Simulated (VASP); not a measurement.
# H (Im-3m) in VASP: notebook, part 2 of 2

VASP 6.6.1.

## (3) Electric field gradients, PBE (volume scaled by 1.025)

Contents of INCAR:

```
PREC     = Accurate       # precision mode
ENCUT    = 520            # plane-wave cutoff, eV
EDIFF    = 1E-8           # SCF threshold, eV
ISMEAR   = -1             # smearing method
SIGMA    = 0.05           # smearing width, eV
LREAL    = F              # projectors in reciprocal space
LASPH    = T              # aspherical terms in the spheres
NELM     = 100            # most SCF steps
ALGO     = Normal         # electronic algorithm
ISIF     = 2              # what is computed and relaxed
LWAVE    = F              # write WAVECAR
LCHARG   = F              # write CHGCAR
GGA      = PE             # functional
LEFG     = T            
NBANDS   = 6              # bands
```

Contents of KPOINTS:

```
regular mesh
0
Gamma
  20 20 20
```

Contents of POSCAR:

```
H
1.0
   -0.9126634929      0.9126634929      0.9126634929
    0.9126634929     -0.9126634929      0.9126634929
    0.9126634929      0.9126634929     -0.9126634929
H
1
Direct
    0.0000000000      0.0000000000      0.0000000000
```

Potentials or basis: VASP PAW PBE potentials, release 64 (H).

On the command line:

```
$ cat potpaw_PBE.64/H/POTCAR > POTCAR
$ mpirun -np 1 vasp_std > vasp.out
```

OUTCAR:

```text
PREC = Accurate
   ENCUT = 520
   EDIFF = 1E-8
   ISMEAR = -1
   LREAL = F
   LASPH = T
   NELM = 100
   ISIF = 2
   GGA = PE

 ion  position               nearest neighbor table
   1  0.000  0.000  0.000-

  LATTYP: Found a body centered cubic cell.
 ALAT       =     1.8253269858

  Lattice vectors:

 A1 = (  -0.9126634929,   0.9126634929,   0.9126634929)
 A2 = (   0.9126634929,  -0.9126634929,   0.9126634929)
 A3 = (   0.9126634929,   0.9126634929,  -0.9126634929)

Analysis of symmetry for initial positions (statically):
=====================================================================
 Subroutine PRICEL returns:
 Original cell was already a primitive cell.

 Routine SETGRP: Setting up the symmetry group for a
 body centered cubic supercell.
[... 396 lines left out ...]
  in kB      -30.5585220    -30.5585220    -30.5585220      0.0000000      0.0000000      0.0000000
  external PRESSURE =     -30.5585220 kB  Pullay stress =       0.0000000 kB

 VOLUME and BASIS-vectors are now :
 -----------------------------------------------------------------------------
  energy-cutoff  :      520.00
  volume of cell :        3.04
      direct lattice vectors                 reciprocal lattice vectors
    -0.912663493  0.912663493  0.912663493     0.000000000  0.547847048  0.547847048
     0.912663493 -0.912663493  0.912663493     0.547847048  0.000000000  0.547847048
     0.912663493  0.912663493 -0.912663493     0.547847048  0.547847048  0.000000000

 POSITION                                       TOTAL-FORCE (eV/Angst)
 -----------------------------------------------------------------------------------
      0.00000      0.00000      0.00000        -0.000000      0.000000      0.000000
 -----------------------------------------------------------------------------------
    total drift:                               -0.000000      0.000000      0.000000

  FREE ENERGIE OF THE ION-ELECTRON SYSTEM (eV)
  ---------------------------------------------------
  free  energy   TOTEN  =        -2.1385756024 eV

  energy  without entropy=       -2.1377522916  energy(sigma->0) =       -2.13816395

 Electric field gradients (V/A^2)
---------------------------------------------------------------------
 ion       V_xx      V_yy      V_zz      V_xy      V_xz      V_yz
---------------------------------------------------------------------
   1       0.000    -0.000    -0.000    -0.000    -0.000    -0.000
---------------------------------------------------------------------

 Electric field gradients after diagonalization (V/A^2)
 (convention: |V_zz| > |V_xx| > |V_yy|)
----------------------------------------------------------------------
 ion       V_xx      V_yy      V_zz     asymmetry (V_yy - V_xx)/ V_zz
----------------------------------------------------------------------
   1       0.000     0.000    -0.000       0.000
----------------------------------------------------------------------

           NMR quadrupolar parameters

 Cq : quadrupolar parameter    Cq=e*Q*V_zz/h
 eta: asymmetry parameters     (V_yy - V_xx)/ V_zz
 Q  : nuclear electric quadrupole moment in mb (millibarn)
----------------------------------------------------------------------
 ion       Cq(MHz)       eta       Q (mb)
----------------------------------------------------------------------
   1      -0.000       0.000       1.000
----------------------------------------------------------------------
```

Run time: 2.8 s. Hardware: 1 thread of AMD EPYC 9R45 (Zen 5), shared host; peak memory 0.07 GiB.

Results:

| Quantity | Value |
| --- | --- |
| Free energy | -2.1386 eV |
| Pressure | -3.1 GPa |

Levels at points of the mesh, in eV from the Fermi level:
```csv
k point,band 1,band 2
"(0.00, 0.00, 0.00)",-16.11,55.29
"(0.50, 0.00, 0.00)",2.21,10.49
"(0.50, 0.50, 0.50)",15.06,31.71
```

Caveat: without QUAD_EFG the Cq values of the log hold for a quadrupole moment of 1 mb, not for the nuclei.

## (4) Electric field gradients, PBE (volume scaled by 1.05)

Contents of INCAR:

```
PREC = Accurate ; ENCUT = 520
EDIFF = 1E-8 ; ISMEAR = -1
SIGMA = 0.05 ; LREAL = F
LASPH = T ; NELM = 60
ALGO = Normal ; ISIF = 2
LWAVE = F ; LCHARG = F
GGA = PE ; LEFG = T
NBANDS = 6
```

KPOINTS is that of step 3.

Contents of POSCAR:

```
H
1.0
   -0.9200240002      0.9200240002      0.9200240002
    0.9200240002     -0.9200240002      0.9200240002
    0.9200240002      0.9200240002     -0.9200240002
H
1
Direct
    0.0000000000      0.0000000000      0.0000000000
```

Potentials or basis: VASP PAW PBE potentials, release 64 (H).

On the command line:

```
$ cat potpaw_PBE.64/H/POTCAR > POTCAR
$ mpirun -np 1 vasp_std > vasp.out
```

OUTCAR:

```text
PREC = Accurate
   ENCUT = 520
   EDIFF = 1E-8
   ISMEAR = -1
   LREAL = F
   LASPH = T
   NELM = 60
   ISIF = 2
   GGA = PE

 ion  position               nearest neighbor table
   1  0.000  0.000  0.000-

  LATTYP: Found a body centered cubic cell.
 ALAT       =     1.8400480004

  Lattice vectors:

 A1 = (  -0.9200240002,   0.9200240002,   0.9200240002)
 A2 = (   0.9200240002,  -0.9200240002,   0.9200240002)
[... 421 lines left out ...]
    total drift:                               -0.000000      0.000000      0.000000

  FREE ENERGIE OF THE ION-ELECTRON SYSTEM (eV)
  ---------------------------------------------------
  free  energy   TOTEN  =        -2.1368556074 eV

  energy  without entropy=       -2.1360285535  energy(sigma->0) =       -2.13644208

 Electric field gradients (V/A^2)
---------------------------------------------------------------------
 ion       V_xx      V_yy      V_zz      V_xy      V_xz      V_yz
---------------------------------------------------------------------
   1      -0.000    -0.000    -0.000     0.000     0.000     0.000
---------------------------------------------------------------------

 Electric field gradients after diagonalization (V/A^2)
 (convention: |V_zz| > |V_xx| > |V_yy|)
----------------------------------------------------------------------
 ion       V_xx      V_yy      V_zz     asymmetry (V_yy - V_xx)/ V_zz
----------------------------------------------------------------------
   1      -0.000    -0.000     0.000       0.000
----------------------------------------------------------------------

           NMR quadrupolar parameters

 Cq : quadrupolar parameter    Cq=e*Q*V_zz/h
 eta: asymmetry parameters     (V_yy - V_xx)/ V_zz
 Q  : nuclear electric quadrupole moment in mb (millibarn)
----------------------------------------------------------------------
 ion       Cq(MHz)       eta       Q (mb)
----------------------------------------------------------------------
   1       0.000       0.000       1.000
----------------------------------------------------------------------
```

OSZICAR:

```text
N       E                     dE             d eps       ncg     rms          rms(c)
DAV:   1    -0.212051622900E+01   -0.21205E+01   -0.17994E+02  3690   0.633E+01
DAV:   2    -0.213690055968E+01   -0.16384E-01   -0.16372E-01  3918   0.244E+00
DAV:   3    -0.213690250432E+01   -0.19446E-05   -0.19447E-05  3582   0.205E-02
DAV:   4    -0.213690250419E+01    0.13458E-09   -0.13229E-10  4014   0.451E-05
DAV:   5    -0.213690250443E+01   -0.24608E-09   -0.51810E-14  3414   0.766E-08    0.318E-01
DAV:   6    -0.213691085170E+01   -0.83473E-05   -0.37834E-06  3558   0.155E-02    0.191E-01
DAV:   7    -0.213685599023E+01    0.54861E-04   -0.85464E-06  3846   0.195E-02    0.410E-03
DAV:   8    -0.213685567360E+01    0.31663E-06   -0.21522E-08  3492   0.103E-03    0.453E-04
DAV:   9    -0.213685562100E+01    0.52605E-07   -0.12401E-09  3132   0.233E-04    0.231E-05
DAV:  10    -0.213685560972E+01    0.11281E-07   -0.95737E-12  1728   0.281E-05    0.710E-06
DAV:  11    -0.213685560743E+01    0.22891E-08   -0.76683E-13  1650   0.771E-06
   1 F= -.21368556E+01 E0= -.21364421E+01  d E =-.827054E-03
```

stdout:

```text
POSCAR found type information on POSCAR H
 POSCAR found :  1 types and       1 ions
 scaLAPACK will be used
 LDA part: xc-table for (Slater+PW92), standard interpolation
 POSCAR, INCAR and KPOINTS ok, starting setup
 FFT: planning ... GRIDC
 FFT: planning ... GRID_SOFT
 FFT: planning ... GRID
 WAVECAR not read
 entering main loop
ion   1
```

Run time: 2.7 s. Hardware: 1 thread of AMD EPYC 9R45 (Zen 5), shared host; peak memory 0.07 GiB.

What came out:

* Free energy: -2.1369 eV
* Pressure: -5.3 GPa

Caveat: without QUAD_EFG the Cq values of the log hold for a quadrupole moment of 1 mb, not for the nuclei.

## (5) The runs side by side

| cell | gap on the mesh (eV) | pressure (GPa) |
| --- | --- | --- |
| a = 1.568 Å, angles 109.5°, 1 atom | none | -0.5 |
| a = 1.581 Å, angles 109.5°, 1 atom | none | -3.1 |
| a = 1.594 Å, angles 109.5°, 1 atom | none | -5.3 |

Alike in all rows: task electric field gradients; level PBE; potentials or basis VASP PAW PBE potentials, release 64 (H); no spin polarisation; k mesh 20 × 20 × 20; cutoff (eV) 520; smearing fermi-dirac 0.05 eV.

Absolute energies hang on the potentials; compare differences alone.
